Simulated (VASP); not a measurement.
Runs of VASP 6.6.1 on V. The structure is that of space group P6_3/mmc (No. 194), or close to it. The cells are those of the table. This isn't the form of V at room conditions, which is bcc.

| cell | k mesh | gap on the mesh (eV) | pressure (GPa) |
| --- | --- | --- | --- |
| a = 2.630, b = 2.630, c = 9.264 Å, angles 90.0, 90.0, 120.0°, 4 atoms | 15 × 15 × 4 | none | 0.2 |
| a = 2.630, b = 2.630, c = 9.264 Å, angles 90.0, 90.0, 120.0°, 4 atoms | 13 × 13 × 4 | none | 0.2 |
| a = 2.698, b = 2.698, c = 9.505 Å, angles 90.0, 90.0, 120.0°, 4 atoms | 15 × 15 × 4 | none | -11.3 |
| a = 2.664, b = 2.664, c = 9.386 Å, angles 90.0, 90.0, 120.0°, 4 atoms | 15 × 15 × 4 | none | (b) |
| a = 2.558, b = 2.558, c = 9.010 Å, angles 90.0, 90.0, 120.0°, 4 atoms | 15 × 15 × 4 | none | 17.3 |
| a = 2.520, b = 2.520, c = 8.878 Å, angles 90.0, 90.0, 120.0°, 4 atoms | 15 × 15 × 4 | none | (a) |
| a = 2.594, b = 2.594, c = 9.139 Å, angles 90.0, 90.0, 120.0°, 4 atoms | 15 × 15 × 4 | none | 7.9 |

Alike in all rows: task single point; level PBE; potentials or basis VASP PAW PBE potentials, release 64 (V_sv); no spin polarisation; cutoff (eV) 520; smearing fermi-dirac 0.1 eV.

Problem. Estimate the missing entries.

Solution. (a) 28.6; (b) -6.1.

Caveats: the cell stands under pressure (at least some runs); the cell stands under tension (at least some runs).

A gap of «none» marks levels without a gap at the run's occupations.

Cost: 7 timed runs behind this (PBE single point; inputs of 4 atoms) took 71 to 88 s of wall time each (median 85 s), on one MPI rank of AMD EPYC 9R45 (Zen 5). Launch command: `mpirun -np 1 vasp_std > vasp.out`. The hosts were shared with other jobs.
